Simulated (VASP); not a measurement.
# Co (Fd-3m) in VASP: further runs, part 2 of 4

VASP 6.6.1.

### 4 Relaxation of cell and atoms, RPBE

This run uses another cell than the first one, of 14.95 Å³/atom, 0.973 times its volume.

INCAR

```
SYSTEM = Co
PREC = Accurate
ENCUT = 600
EDIFF = 1E-6
ISMEAR = -1
SIGMA = 0.1
LREAL = .False.
LASPH = .True.
NELM = 60
ALGO = Normal
ISIF = 3
LWAVE = .False.
LCHARG = .False.
GGA = RP
IBRION = 2
NSW = 80
EDIFFG = -0.01
```

KPOINTS

```
regular mesh
0
Gamma
  11 11 11
  0 0 0
```

POSCAR

```
Co
1.0
    0.0000000000      2.4634331982      2.4634331982
    2.4634331982      0.0000000000      2.4634331982
    2.4634331982      2.4634331982      0.0000000000
Co
2
Direct
    0.1250000000      0.1250000000      0.1250000000
    0.8750000000      0.8750000000      0.8750000000
```

Potentials or basis: VASP PAW PBE potentials, release 64 (Co).

The run is started by

```bash
$ cat potpaw_PBE.64/Co/POTCAR > POTCAR
$ mpirun -np 1 vasp_std > vasp.out
```

OUTCAR:

```text
SYSTEM = Co
   PREC = Accurate
   ENCUT = 600
   EDIFF = 1E-6
   ISMEAR = -1
   LREAL = .False.
   LASPH = .True.
   NELM = 60
   ISIF = 3
   GGA = RP
   IBRION = 2
   NSW = 80
   EDIFFG = -0.01

 ion  position               nearest neighbor table
   1  0.125  0.125  0.125-   2 2.13   2 2.13   2 2.13   2 2.13
   2  0.875  0.875  0.875-   1 2.13   1 2.13   1 2.13   1 2.13

  LATTYP: Found a face centered cubic cell.
 ALAT       =     4.9268663964

  Lattice vectors:

 A1 = (   0.0000000000,   2.4634331982,   2.4634331982)
 A2 = (   2.4634331982,   0.0000000000,   2.4634331982)
 A3 = (   2.4634331982,   2.4634331982,   0.0000000000)

Analysis of symmetry for initial positions (statically):
=====================================================================
 Subroutine PRICEL returns:
 Original cell was already a primitive cell.

 Routine SETGRP: Setting up the symmetry group for a
 face centered cubic supercell.

 Subroutine GETGRP returns: Found 48 space group operations
 (whereof 12 operations were pure point group operations)
 out of a pool of 48 trial point group operations.

The static configuration has the point symmetry D_3d.
 The point group associated with its full space group is O_h .

Analysis of symmetry for dynamics (positions and initial velocities):
=====================================================================
 Subroutine PRICEL returns:
 Original cell was already a primitive cell.

 Routine SETGRP: Setting up the symmetry group for a
 face centered cubic supercell.

 Subroutine GETGRP returns: Found 48 space group operations
 (whereof 12 operations were pure point group operations)
 out of a pool of 48 trial point group operations.

The dynamic configuration has the point symmetry D_3d.
 The point group associated with its full space group is O_h .

 Subroutine INISYM returns: Found 48 space group operations
 (whereof 12 operations are pure point group operations),
 and found     1 'primitive' translations

----------------------------------------------------------------------------------------

                                     Primitive cell

  volume of cell :      29.8987

  direct lattice vectors                    reciprocal lattice vectors
     0.000000000  2.463433198  2.463433198    -0.202968767  0.202968767  0.202968767
     2.463433198  0.000000000  2.463433198     0.202968767 -0.202968767  0.202968767
     2.463433198  2.463433198  0.000000000     0.202968767  0.202968767 -0.202968767

  length of vectors
     3.483820639  3.483820639  3.483820639     0.351552218  0.351552218  0.351552218

  position of ions in fractional coordinates (direct lattice)
     0.125000000  0.125000000  0.125000000
     0.875000000  0.875000000  0.875000000

  ion indices of the primitive-cell ions
   primitive index   ion index
                 1           1
                 2           2

----------------------------------------------------------------------------------------

 KPOINTS: regular mesh

Automatic generation of k-mesh.
 Grid dimensions read from file:
 generate k-points for:   11   11   11

 Generating k-lattice:

  Cartesian coordinates                     Fractional coordinates (reciprocal lattice)
    -0.018451706  0.018451706  0.018451706     0.090909091  0.000000000  0.000000000
     0.018451706 -0.018451706  0.018451706     0.000000000  0.090909091  0.000000000
     0.018451706  0.018451706 -0.018451706     0.000000000  0.000000000  0.090909091

[... 52 lines left out ...]
   LSORBIT =      F    spin-orbit coupling
   LASPH  =      T    aspherical Exc in radial PAW
   ENCUT  =  600.0 eV  44.10 Ry    6.64 a.u.   6.96  6.96  6.96*2*pi/ulx,y,z
   NELM   =     60;   NELMIN=  2; NELMDL= -5     # of ELM steps
   EDIFF  = 0.1E-05   stopping-criterion for ELM
   LREAL  =      F    real-space projection
   EDIFFG = -.1E-01   stopping-criterion for IOM
   NSW    =     80    number of steps for IOM
   IBRION =      2    ionic relax: 0-MD 1-quasi-New 2-CG
   NFREE  =      1    steps in history (QN), initial steepest desc. (CG)
   ISIF   =      3    stress and relaxation
   ISYM   =      2    0-nonsym 1-usesym 2-fastsym
   POTIM  = 0.5000    time-step for ionic-motion
   TEBEG  =    0.0;   TEEND  =   0.0 temperature during run
   PSTRESS=    0.0 pullay stress
   NELECT =      18.0000    total number of electrons
   NUPDOWN=      -1.0000    fix difference up-down
   EMIN   =  10.00;   EMAX   =-10.00  energy-range for DOS
   EFERMI =   0.00;   METHOD = LEGACY
   ISMEAR =    -1;   SIGMA  =   0.10  broadening in eV -4-tet -1-fermi 0-gaus
   EFERMI_NEDOS =   21; number of points for ismear=-14 and -15
   IALGO  =     38    algorithm
   IMIX   =      4    mixing-type and parameters
     AMIX     =   0.40;   BMIX     =  1.00
     AMIX_MAG =   1.60;   BMIX_MAG =  1.00
  volume/ion in A,a.u.               =      14.95       100.88
  Fermi-wavevector in a.u.,A,eV,Ry     =   1.382340  2.612244 25.998882  1.910864
  Thomas-Fermi vector in A             =   2.507040
   LORBIT       =      0    0 simple, 1 ext, 2 COOP (PROOUT), +10 PAW based schemes
   GGA     = RP    functional components
   LHFCALC =     F    Hartree Fock is set to
   AEXX    =    0.0000 exact exchange contribution
   IVDW    =     0    specifies the selected vdW correction
   LEPSILON=     F    determine dielectric tensor
   LRPA    =     F    only Hartree local field effects (RPA)
 conjugate gradient relaxation of ions
 non-spin polarized calculation
  energy-cutoff  :      600.00
  volume of cell :       29.90
 maximum number of plane-waves:      1010
   NGX = 13   NGY = 13   NGZ = 13

--------------------------------------- Ionic step        1  -------------------------------------------

 number of electron      17.9999993 magnetization

 Free energy of the ion-electron system (eV)
  ---------------------------------------------------
  ext. energy  EPLUGINS =         0.00000000
  ---------------------------------------------------
  free energy    TOTEN  =       -10.43719594 eV

  energy without entropy =      -10.29298023  energy(sigma->0) =      -10.36508808

------------------------ aborting loop because EDIFF is reached ----------------------------------------

  FORCE on cell =-STRESS in cart. coord.  units (eV):
  Direction    XX          YY          ZZ          XY          YZ          ZX
  --------------------------------------------------------------------------------------
  -------------------------------------------------------------------------------------
  Total        0.4657894      0.4657894      0.4657894     -0.0000000     -0.0000000     -0.0000000
  in kB       24.9601857     24.9601857     24.9601857     -0.0000000     -0.0000000     -0.0000000
  external PRESSURE =      24.9601857 kB  Pullay stress =       0.0000000 kB
[... 59 lines left out ...]
--------------------------------------- Ionic step        3  -------------------------------------------

 number of electron      18.0000004 magnetization

 Free energy of the ion-electron system (eV)
  ---------------------------------------------------
  ext. energy  EPLUGINS =         0.00000000
  ---------------------------------------------------
  free energy    TOTEN  =       -10.44207023 eV

  energy without entropy =      -10.29334305  energy(sigma->0) =      -10.36770664

 E-fermi :   6.1701     XC(G=0): -11.0949

 val. band max:        6.1454363255   @ k =  -0.4545   0.2727   0.0909
 cond. band min:       6.1811356300   @ k =   0.4545   0.1818   0.0000
 fundamental gap:      0.0356993045
 Fermi energy:         6.1700619379

 k-point     1 :       0.0000    0.0000    0.0000
  band No.  band energies     occupation
      1      -0.5558      2.00000
      2       3.2757      2.00000
      3       3.2757      2.00000
      4       3.4153      2.00000
      5       3.4153      2.00000
      6       3.4153      2.00000
      7       5.1799      1.99990
      8       5.1799      1.99990
      9       5.1799      1.99990
     10       6.4412      0.12461
     11       6.4412      0.12461
     12      19.2151      0.00000
     13      19.2151      0.00000
[... 354 lines left out ...]
  band No.  band energies     occupation
      1       1.0411      2.00000
      2       2.9366      2.00000
      3       3.2905      2.00000
      4       3.4045      2.00000
      5       3.6683      2.00000
      6       4.0466      2.00000
      7       4.6782      2.00000
      8       4.9459      1.99999
      9       5.6432      1.98975
     10       6.1308      1.19404
     11       6.5701      0.03597
     12      12.4674      0.00000
     13      12.5968      0.00000

 [... further k-points ...]

------------------------ aborting loop because EDIFF is reached ----------------------------------------

  FORCE on cell =-STRESS in cart. coord.  units (eV):
  Direction    XX          YY          ZZ          XY          YZ          ZX
  --------------------------------------------------------------------------------------
  -------------------------------------------------------------------------------------
  Total       -0.0043100     -0.0043100     -0.0043100      0.0000000      0.0000000      0.0000000
  in kB       -0.2261543     -0.2261543     -0.2261543      0.0000000      0.0000000      0.0000000
  external PRESSURE =      -0.2261543 kB  Pullay stress =       0.0000000 kB
[... 17 lines left out ...]
  FREE ENERGIE OF THE ION-ELECTRON SYSTEM (eV)
  ---------------------------------------------------
  free  energy   TOTEN  =       -10.4420702312 eV

  energy  without entropy=      -10.2933430485  energy(sigma->0) =      -10.36770664

 reached required accuracy - stopping structural energy minimisation
```

CONTCAR:

```text
Co
   1.00000000000000
    -0.0000000000000000    2.4807650331529856    2.4807650331529856
     2.4807650331529856    0.0000000000000000    2.4807650331529856
     2.4807650331529856    2.4807650331529856   -0.0000000000000000
  Co
     2
Direct
     0.1250000000000000    0.1250000000000000    0.1250000000000000
     0.8750000000000000    0.8750000000000000    0.8750000000000000

  0.00000000E+00  0.00000000E+00  0.00000000E+00
  0.00000000E+00  0.00000000E+00  0.00000000E+00
```

It took 82 s on 1 thread of AMD EPYC 7R13, shared host; peak memory 0.14 GiB.

What came out:

* Free energy: -10.4421 eV
* Relaxed volume: 15.27 Å³/atom
* Relaxed cell: a = 3.508 Å, b = 3.508 Å, c = 3.508 Å, α = 60.00°, β = 60.00°, γ = 60.00°
* Space group after relaxing (to 0.05 Å): Fd-3m (No. 227)
* Energy gained by relaxing: 2.4 meV/atom
* Ionic steps: 3
* Pressure after relaxing: 0.0 GPa
* Band gap on the k mesh: zero (band 9 reaches 6.59 eV, above the bottom of band 10 at 5.92 eV)

The path:
| step | energy change (eV) | largest force (eV/Å) | pressure (GPa) | volume (Å³) |
| --- | --- | --- | --- | --- |
| 1 | 0.0000 | 0.0000 | 2.50 | 29.90 |
| 2 | -0.0032 | 0.0000 | -1.42 | 30.92 |
| 3 | -0.0049 | 0.0000 | -0.02 | 30.53 |

Final structure:
```xyz
2
Lattice="0.0000 2.4808 2.4808 2.4808 0.0000 2.4808 2.4808 2.4808 0.0000" Properties=species:S:1:pos:R:3 pbc="T T T"
Co    0.6202    0.6202    0.6202
Co    4.3413    4.3413    4.3413
```

Caveat: the PAW data sets were made with another functional, which shifts forces and pressure a little; the run has no spin polarisation. Spin polarisation is off, so any magnetic state and its effect on volume and gap are missing.

### 5 Single point, RPBE

INCAR

```
SYSTEM = Co
PREC = Accurate
ENCUT = 520
EDIFF = 1E-6
ISMEAR = -1
SIGMA = 0.1
LREAL = .FALSE.
LASPH = .TRUE.
NELM = 60
ALGO = Normal
ISIF = 2
LWAVE = .FALSE.
LCHARG = .FALSE.
GGA = RP
NBANDS = 16
```

KPOINTS

```
Automatic mesh
0
G
  18 18 18
  0 0 0
```

POSCAR

```
Co
1.0
    0.0000000000      2.4863675403      2.4863675403
    2.4863675403      0.0000000000      2.4863675403
    2.4863675403      2.4863675403      0.0000000000
Co
2
Direct
    0.1250000000      0.1250000000      0.1250000000
    0.8750000000      0.8750000000      0.8750000000
```

The run is started by

```bash
$ cat potpaw_PBE.64/Co/POTCAR > POTCAR
$ mpirun -np 1 vasp_std > vasp.out
```

Run time: 2.2 min. Hardware: 1 thread of AMD EPYC 7R13, shared host; peak memory 0.19 GiB.

It converged, with:

| Property | Result |
| --- | --- |
| Free energy | -10.4423 eV |
| Pressure | -0.7 GPa |
| Band gap on the k mesh | zero (band 9 reaches 6.54 eV, above the bottom of band 10 at 5.80 eV) |

Levels at points of the mesh, in eV from the Fermi level:
```csv
k point,band 5,band 6,band 7,band 8,band 9,band 10,band 11,band 12,band 13,band 14
"(0.00, 0.00, 0.00)",-2.73,-2.73,-0.98,-0.98,-0.98,0.27,0.27,12.98,12.98,12.98
"(0.50, 0.00, 0.00)",-2.73,-2.73,-1.41,-0.56,-0.56,0.09,0.09,1.43,9.53,9.53
"(0.50, 0.50, 0.00)",-1.94,-1.94,-1.26,-1.26,0.25,0.25,1.82,1.82,4.85,4.85
```

Caveat: the PAW data sets were made with another functional, which shifts forces and pressure a little; the run has no spin polarisation.

(Continued in part 3 of 4.)
